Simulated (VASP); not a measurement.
Ga3P2N:

```
CELL_PARAMETERS angstrom
4.13922 0.00000 0.00000
-2.06961 3.58467 0.00000
0.00000 0.00000 7.01915
ATOMIC_POSITIONS crystal
Ga 0.33333 0.66667 0.14550
Ga 0.66667 0.33333 0.85450
Ga 0.00000 0.00000 0.00000
P 0.33333 0.66667 0.80057
P 0.66667 0.33333 0.19943
N 0.00000 0.00000 0.50000
```

The cell was generated, and may not be a known phase.

Base run:

```yaml
Program: VASP 6.6.1
Functional: PBE
Potentials_or_basis: VASP PAW PBE potentials, release 64 (Ga_d, P, N)
Cutoff: 600 eV
k_mesh: 6 × 6 × 4
Occupations: gaussian, width 0.1 eV
Spin: no spin polarisation
```

Its results: pressure 11.1 GPa; largest force 2.195 eV/Å.

The run is repeated on the same cell with these changes: spin from no spin polarisation to collinear spin, ferromagnetic start; further incar settings from ALGO = Normal; EDIFF = 1e-06; NBANDS = 36 to ALGO = Normal; EDIFF = 1e-06; NBANDS = 40. What comes out?

Pressure 14.6 GPa; net moment 2.72 μB per cell; site moments Ga +0.02, -0.01 (each value once); P +0.05; N +1.69 μB; largest force 1.635 eV/Å.

Caveats: forces of over 1 eV/Å act on the atoms, so gaps and moduli don't describe the material at rest; the stress differs along the axes, from 5 to 14 GPa (at least some runs); the stress differs along the axes, from 11 to 17 GPa (at least some runs).

Run times: of two timed runs behind this (PBE single point; inputs of 6 atoms), the shorter needed 2.5 min of wall time and the longer 5.6 min, on one MPI rank of virtual AMD Turin. Launch command: `mpirun -np 1 vasp_std > vasp.out`. The hosts were shared, so the times are rough.
